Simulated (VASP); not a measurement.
MgZnTe2:

```xyz
4
Lattice="2.2189 1.2811 7.3048 -2.2189 1.2811 7.3048 0.0000 -2.5621 7.3048" Properties=species:S:1:pos:R:3 pbc="T T T"
Mg    2.2189    1.2811    7.2944
Zn    0.0000    0.0000   10.9558
Te    0.0000    0.0000    8.3047
Te    0.0000    0.0000   19.1004
```

Base run:

* Program: VASP 6.6.1
* Functional: r2SCAN
* Potentials or basis: VASP PAW PBE potentials, release 64 (Mg, Zn, Te)
* Cutoff: 660 eV
* k mesh: 4 × 4 × 4
* Occupations: gaussian, width 0.01 eV
* Spin: no spin polarisation

Its results: band gap on the k mesh 1.86 eV; pressure 0.1 GPa; largest force 0.032 eV/Å.

**Question.** The run is repeated on the same cell with these changes: functional from r2SCAN to HSE06; cutoff from 660 eV to 520 eV; k mesh from 4 × 4 × 4 to 2 × 2 × 2. What comes out?

**Answer.** Band gap on the k mesh 2.30 eV; pressure 2.1 GPa; largest force 0.215 eV/Å.

Several settings changed at once.

Caveats: some runs use coarse meshes; the PAW data sets were made with another functional, which shifts forces and pressure a little; spin-orbit coupling is left out, which moves the levels of the heavy elements.

A k mesh can miss the band edges.

Wall time of the runs with 4 atoms in the input: HSE06 single point, 17 min; r2SCAN single point, 20 min. They ran on one MPI rank of Intel Xeon 8259CL. Launch command: `mpirun -np 1 vasp_std > vasp.out`. Each time covers all that its run computed. The hosts were shared with other jobs.
